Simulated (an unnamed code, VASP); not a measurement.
One calculation of CeO2, two programs

The input POSCAR:

```
CeO2
1.0
    0.0000000000      2.7139359029      2.7139359029
    2.7139359029      0.0000000000      2.7139359029
    2.7139359029      2.7139359029      0.0000000000
Ce O
1 2
Direct
    0.0000000000      0.0000000000      0.0000000000
    0.2500000000      0.2500000000      0.2500000000
    0.7500000000      0.7500000000      0.7500000000
```

File INCAR.step1:

```
PREC = Accurate
ENCUT = 520
ISMEAR = -1
SIGMA = 0.1
LREAL = F
LASPH = T
NELM = 100
NBANDS = 19
GGA = PE
ALGO = Normal
EDIFF = 1E-4
LWAVE = T
LCHARG = F
```

The input INCAR.step2:

```
PREC = Accurate
ENCUT = 520
EDIFF = 1E-6
ISMEAR = -1
SIGMA = 0.1
LREAL = F
LASPH = T
NELM = 100
ALGO = Normal
ISIF = 2
LWAVE = F
LCHARG = F
METAGGA = R2SCAN
LMIXTAU = T
NBANDS = 19
ISTART = 1
```

File KPOINTS:

```
regular mesh
0
Gamma
  11 11 11
```

Input for the unnamed code:

```yaml
crystal:
  lattice:
    - [0.0, 2.713935902947, 2.713935902947]
    - [2.713935902947, 0.0, 2.713935902947]
    - [2.713935902947, 2.713935902947, 0.0]
  atoms:
    - { symbol: Ce, position: [0, 0, 0] }
    - { symbol: O, position: [0.25, 0.25, 0.25] }
    - { symbol: O, position: [0.75, 0.75, 0.75] }
kpoints:
  mp_grid: { grid: [11, 11, 11] }
hamiltonian:
  xc: r2scan
  pseudopotentials: { kind: paw }
scf:
  occupations: { method: fermi_dirac, width: 0.1 }
output:
  forces: true
  stress: true
```

Alike in both runs: task single point; functional r2SCAN; k mesh 11 × 11 × 11; occupations fermi-dirac, width 0.1 eV; no spin polarisation.

|  | VASP | unnamed code |
| --- | --- | --- |
| version | VASP 6.6.1 | unnamed-code development build |
| potentials or method | VASP PAW PBE potentials, release 64 (Ce, O), cutoff 520 eV | plane waves, PAW datasets (generated soft set 1) |
| valence electrons in the cell | 24 | 24 |

|  | VASP | unnamed code | unnamed code less VASP |
| --- | --- | --- | --- |
| gap on the k mesh at the Fermi level (eV) | 2.19 | 2.19 | +0.004 |

VASP's potentials were made for PBE, not for r2SCAN. The functional is the same, so the differences come from potentials, cutoffs and numerics.

Neither program's run includes spin-orbit coupling.

The command was `mpirun -np 1 vasp_std > vasp.out`.
